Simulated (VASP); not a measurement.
# Ga3As3O in VASP: a series of runs, part 2 of 2

VASP 6.6.1. Earlier steps stand in the parts before.

**4. Single point, PBE, collinear spin, ferromagnetic start**

INCAR reads:

```
SYSTEM = Ga3As3O
ALGO     = Normal         ! electronic algorithm
DIPOL    = 0.5 0.5 0.328
EDIFF    = 1E-6           ! SCF threshold, eV
ENCUT    = 520            ! plane-wave cutoff, eV
GGA      = PE             ! functional
GGA_COMPAT= .False.      
IDIPOL   = 3            
ISIF     = 2              ! what is computed and relaxed
ISMEAR   = 0              ! smearing method
ISPIN    = 2              ! spin polarisation
KPAR     = 4            
LASPH    = .True.         ! aspherical terms in the spheres
LCHARG   = .True.         ! write CHGCAR
LDIPOL   = .True.       
LORBIT   = 11             ! projections on sites
LREAL    = .False.        ! projectors in reciprocal space
LVACPOTAV= .True.       
LVHAR    = .True.       
LWAVE    = .False.        ! write WAVECAR
MAGMOM   = 0 0 0 0 0 0 2  ! initial moments
NBANDS   = 43             ! bands
NELM     = 200            ! most SCF steps
NELMDL   = -8           
PREC     = Accurate       ! precision mode
SIGMA    = 0.05           ! smearing width, eV
```

KPOINTS reads:

```
k-points
0
Gamma
  7 5 1
  0 0 0
```

POSCAR reads:

```
Ga3As3O
1.0
    4.0629609251      0.0000000000      0.0000000000
    0.0000000000      5.7458944437      0.0000000000
    0.0000000000      0.0000000000     19.8924416078
Ga As O
3 3 1
Direct
    0.5000000000      0.5000000000      0.2010813996
    0.0000000000      0.0635976529      0.3146195102
    0.5000000000      0.4877931194      0.3796180525
    0.0000000000      0.2500000000      0.2010813996
    0.5000000000      0.8095618192      0.2945553866
    0.0000000000      0.2894088168      0.4218909761
    0.1666666667      1.1227421501      0.4822243089
```

Potentials or basis: VASP PAW PBE potentials, release 64 (Ga_d, As, O).

Run with:

```console
cat potpaw_PBE.64/Ga_d/POTCAR potpaw_PBE.64/As/POTCAR potpaw_PBE.64/O/POTCAR > POTCAR
mpirun -np 4 vasp_std > vasp.out
```

OUTCAR:

```text
SYSTEM = Ga3As3O
   EDIFF = 1E-6
   ENCUT = 520
   GGA = PE
   ISIF = 2
   ISMEAR = 0
   ISPIN = 2
   LASPH = .True.
   LORBIT = 11
   LREAL = .False.
   NELM = 200
   NELMDL = -8
   PREC = Accurate

 ion  position               nearest neighbor table
   1  0.500  0.500  0.201-   4 2.49   4 2.49   5 2.57
   2  0.000  0.064  0.315-   6 2.50   4 2.50   5 2.53   5 2.53
   3  0.500  0.488  0.380-   6 2.48   6 2.48   5 2.51
   4  0.000  0.250  0.201-   1 2.49   1 2.49   2 2.50
   5  0.500  0.810  0.295-   3 2.51   2 2.53   2 2.53   1 2.57
   6  0.000  0.289  0.422-   7 1.68   3 2.48   3 2.48   2 2.50
   7  0.167  0.123  0.482-   6 1.68

  LATTYP: Found a simple orthorhombic cell.
 ALAT       =     4.0629609251
 B/A-ratio  =     1.4142135624
 C/A-ratio  =     4.8960455132

  Lattice vectors:

 A1 = (   4.0629609251,   0.0000000000,   0.0000000000)
 A2 = (   0.0000000000,   5.7458944437,   0.0000000000)
 A3 = (   0.0000000000,   0.0000000000,  19.8924416078)

Analysis of symmetry for initial positions (statically):
=====================================================================
 Subroutine PRICEL returns:
 Original cell was already a primitive cell.

 Routine SETGRP: Setting up the symmetry group for a
 simple orthorhombic supercell.

 Subroutine GETGRP returns: Found  1 space group operations
 (whereof  1 operations were pure point group operations)
 out of a pool of  8 trial point group operations.

The static configuration has the point symmetry C_1 .

Analysis of symmetry for dynamics (positions and initial velocities):
=====================================================================
 Subroutine PRICEL returns:
 Original cell was already a primitive cell.

 Routine SETGRP: Setting up the symmetry group for a
 simple orthorhombic supercell.

 Subroutine GETGRP returns: Found  1 space group operations
 (whereof  1 operations were pure point group operations)
 out of a pool of  8 trial point group operations.

The dynamic configuration has the point symmetry C_1 .

[... 987 lines left out ...]
     42       4.2227      0.00000
 Fermi energy:        -2.6167601955

 spin component 2

 k-point     1 :       0.0000    0.0000    0.0000
  band No.  band energies     occupation
      1     -20.6548      1.00000
      2     -17.9037      1.00000
      3     -17.8409      1.00000
      4     -17.8145      1.00000
      5     -17.8036      1.00000
      6     -17.7822      1.00000
[... 799 lines left out ...]
     41       3.9303      0.00000
     42       4.2229      0.00000
 [bands above 42 left out]

------------------------ aborting loop because EDIFF is reached ----------------------------------------

  FORCE on cell =-STRESS in cart. coord.  units (eV):
  Direction    XX          YY          ZZ          XY          YZ          ZX
  --------------------------------------------------------------------------------------
  -------------------------------------------------------------------------------------
  Total       -0.2449787     -0.8425457      1.2693390      0.3611399     -0.0853369     -0.0597964
  in kB       -0.8451827     -2.9068035      4.3792508      1.2459415     -0.2944146     -0.2062992
  external PRESSURE =       0.2090882 kB  Pullay stress =       0.0000000 kB

 VOLUME and BASIS-vectors are now :
 -----------------------------------------------------------------------------
  energy-cutoff  :      520.00
  volume of cell :      464.40
      direct lattice vectors                 reciprocal lattice vectors
     4.062960925  0.000000000  0.000000000     0.246125921  0.000000000  0.000000000
     0.000000000  5.745894444  0.000000000     0.000000000  0.174037308  0.000000000
     0.000000000  0.000000000 19.892441608     0.000000000  0.000000000  0.050270350

 POSITION                                       TOTAL-FORCE (eV/Angst)
 -----------------------------------------------------------------------------------
      2.03148      2.87295      4.00000        -0.015769     -0.344791      0.893064
      0.00000      0.36543      6.25855        -0.099193     -0.127716     -0.317134
      2.03148      2.80281      7.55153        -0.481808      0.581827      0.147998
      0.00000      1.43647      4.00000        -0.006332      0.314478     -0.930439
      2.03148      4.65166      5.85943         0.184231     -0.086369     -0.049610
      0.00000      1.66291      8.39244         0.674357     -0.153990     -0.107707
      0.67716      0.70526      9.59262        -0.255486     -0.183439      0.363829
 -----------------------------------------------------------------------------------
    total drift:                               -0.000135      0.000772      0.000144

  FREE ENERGIE OF THE ION-ELECTRON SYSTEM (eV)
  ---------------------------------------------------
  free  energy   TOTEN  =       -27.7842483223 eV

  energy  without entropy=      -27.7842483223  energy(sigma->0) =      -27.78424832

 vacuum level on the upper side and lower side of the slab         4.188         1.776

 total charge

# of ion       s       p       d       tot
------------------------------------------
    1        0.973   0.584   9.964  11.521
    2        0.918   0.730   9.976  11.624
    3        1.008   0.591   9.963  11.562
    4        1.263   1.459   0.023   2.744
    5        1.245   1.484   0.027   2.756
    6        1.210   1.486   0.140   2.836
    7        1.600   3.319   0.000   4.919
--------------------------------------------------
tot          8.217   9.652  30.093  47.962

 magnetization (x)

# of ion       s       p       d       tot
------------------------------------------
    1       -0.000   0.000   0.000   0.000
    2        0.000  -0.000  -0.000  -0.000
    3        0.000  -0.000  -0.000  -0.000
    4       -0.000   0.000   0.000   0.000
    5       -0.000   0.000   0.000   0.000
    6        0.000   0.000  -0.000   0.000
    7        0.000  -0.000   0.000  -0.000
--------------------------------------------------
tot          0.000  -0.000  -0.000  -0.000
```

OSZICAR:

```text
N       E                     dE             d eps       ncg     rms          rms(c)
DAV:   1     0.437772528681E+03    0.43777E+03   -0.25326E+04  3312   0.129E+03
DAV:   2     0.451745024938E+02   -0.39260E+03   -0.37234E+03  3699   0.299E+02
DAV:   3    -0.245197915019E+02   -0.69694E+02   -0.67781E+02  3965   0.127E+02
[... 23 lines left out ...]
DAV:  27    -0.277842095516E+02   -0.47477E-04   -0.69765E-06  3254   0.108E-02    0.338E-03
DAV:  28    -0.277842317491E+02   -0.22198E-04   -0.38600E-06  3216   0.803E-03    0.151E-03
DAV:  29    -0.277842394419E+02   -0.76928E-05   -0.14808E-06  2720   0.544E-03    0.114E-03
DAV:  30    -0.277842451994E+02   -0.57575E-05   -0.79296E-07  2677   0.325E-03    0.479E-04
DAV:  31    -0.277842473348E+02   -0.21354E-05   -0.35053E-07  2683   0.219E-03    0.435E-04
DAV:  32    -0.277842483223E+02   -0.98755E-06   -0.19071E-07  2619   0.173E-03
   1 F= -.27784248E+02 E0= -.27784248E+02  d E =-.210137E-10  mag=     0.0000
```

Run time: 14 min. Hardware: 4 MPI ranks of Oxide Virtual Turin-like, shared host; peak memory 1 GiB.

What came out:

* Free energy: -27.7842 eV
* Largest force: 0.982 eV/Å
* Band gap on the k mesh: 0.46 eV (least direct gap 0.49 eV)
* Net moment: 0.00 μB per cell
* Valence electrons inside the program's atomic spheres: Ga 11.52, 11.62, 11.56; As 2.74, 2.76, 2.84; O 4.92

Forces on the atoms (eV/Å):
```
Ga  -0.016 -0.345  0.893
Ga  -0.099 -0.128 -0.317
Ga  -0.482  0.582  0.148
As  -0.006  0.314 -0.930
As   0.184 -0.086 -0.050
As   0.674 -0.154 -0.108
O   -0.255 -0.183  0.364
```

**5. Overview**

```csv
cell,gap on the mesh (eV),moment (μB),largest force (eV/Å)
"as given, atomic positions A",0.19,0.00,1.74
"as given, atomic positions B",0.39,0.00,0.88
"as given, atomic positions C",0.46,0.00,0.98
```

Alike in all rows: task single point; level PBE; potentials or basis VASP PAW PBE potentials, release 64 (Ga_d, As, O); spin collinear, ferromagnetic start; k mesh 7 × 5 × 1; cutoff (eV) 520; smearing gaussian 0.05 eV.

Total energies depend on the potentials used, so only differences within one code and one set of settings carry meaning.
